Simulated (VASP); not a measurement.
Input of a VASP 6.6.1 run:

INCAR

```
ALGO = Normal
EDIFF = 1E-6
ENCUT = 750
GGA = PE
GGA_COMPAT = False
ISIF = 2
ISMEAR = -1
LASPH = True
LCHARG = False
LREAL = False
LWAVE = False
NBANDS = 12
NELM = 120
PREC = Accurate
SIGMA = 0.04
```

Contents of KPOINTS:

```
k-points
0
Gamma
  4 4 4
```

Contents of POSCAR:

```
LiCl
1.0
    0.0000000000      2.5647700000      2.5647700000
    2.5647700000      0.0000000000      2.5647700000
    2.5647700000      2.5647700000      0.0000000000
Cl Li
1 1
Direct
    0.5000000000      0.5000000000      0.5000000000
    0.0000000000      0.0000000000      0.0000000000
```

Potentials or basis: VASP PAW PBE potentials, release 64 (Cl, Li_sv).

Command:

```sh
$ cat potpaw_PBE.64/Cl/POTCAR potpaw_PBE.64/Li_sv/POTCAR > POTCAR
$ mpirun -np 1 vasp_std > vasp.out
```

Task: Predict the pressure.

Result: 0.4 GPa.

Task: Predict the band gap on the k mesh.

Result: 6.33 eV.

Caveat: the k points lie up to 0.53 Å⁻¹ apart. A k mesh can miss the band edges.

Time and hardware: the PBE single point behind this (2 atoms in its input) took 4.6 s on one MPI rank of AMD EPYC 7R13 (Zen 3). The host was shared with other jobs.
